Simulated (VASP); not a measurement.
**Lu3Si2N3: single point with PBE**

Lu3Si2N3:

```
Lu Si N
1.0
    -0.00009   -3.43180   -0.00038
     3.43046    0.00009   -0.00094
    -1.71758    1.71683    9.24064
Lu Si N
3 2 3
Direct
  0.99999 0.00001 0.00000
  0.37597 0.37590 0.75194
  0.62405 0.62410 0.24806
  0.22705 0.22709 0.45413
  0.77296 0.77288 0.54588
  0.12806 0.12821 0.25618
  0.87189 0.87182 0.74383
  0.50003 0.50000 0.99999
```

```
Program             : VASP 6.6.1
Task                : single point
Functional          : PBE
Potentials or basis : VASP PAW PBE potentials, release 64 (Lu, Si, N)
Cutoff              : 520 eV
k mesh              : 6 × 6 × 6
Occupations         : gaussian, width 0.2 eV
Spin                : no spin polarisation
```

```
Pressure               : 0.6 GPa
Largest force          : 0.038 eV/Å
Band gap on the k mesh : zero (bands 49 and 50 overlap by 2.52 eV)
```

Forces in eV/Å, atoms in the order of the input:
```
Lu   0.000  0.000  0.000
Lu   0.000  0.000 -0.038
Lu   0.000  0.001  0.037
Si   0.000 -0.001 -0.002
Si   0.000  0.001  0.001
N    0.000 -0.001  0.037
N    0.000  0.000 -0.037
N    0.000  0.001  0.001
```

Stress tensor (GPa, compression positive):
```
 0.65 -0.01  0.05
-0.01  0.56 -0.02
 0.05 -0.02  0.69
```

Levels at points of the mesh, in eV from the Fermi level:
```csv
k point,band 46,band 47,band 48,band 49,band 50,band 51,band 52,band 53
"(0.00, 0.00, 0.00)",-2.18,-1.45,-1.23,-1.22,-0.95,-0.73,1.07,1.80
"(0.50, 0.00, 0.00)",-4.01,-4.00,0.71,0.92,1.08,1.10,2.52,2.92
"(0.00, 0.50, 0.00)",-4.01,-4.00,0.71,0.92,1.07,1.10,2.51,2.91
"(0.50, 0.50, 0.00)",-3.60,-3.58,-2.87,-2.48,-1.58,0.15,0.75,2.95
"(0.00, 0.00, 0.50)",-2.28,-1.86,-1.60,-0.82,-0.81,-0.55,0.59,1.23
"(0.50, 0.00, 0.50)",-4.01,-4.00,0.71,0.93,1.07,1.10,2.52,2.92
"(0.00, 0.50, 0.50)",-4.01,-4.00,0.71,0.93,1.07,1.09,2.52,2.91
"(0.50, 0.50, 0.50)",-3.60,-3.58,-2.87,-2.48,-1.58,0.15,0.75,2.94
```

It took 15 min on 1 thread of Intel(R) Xeon(R) Platinum 8488C (Sapphire Rapids) (shared host), peak memory 0.65 GiB.

Caveat: spin-orbit coupling is left out, which moves the levels of the heavy elements.
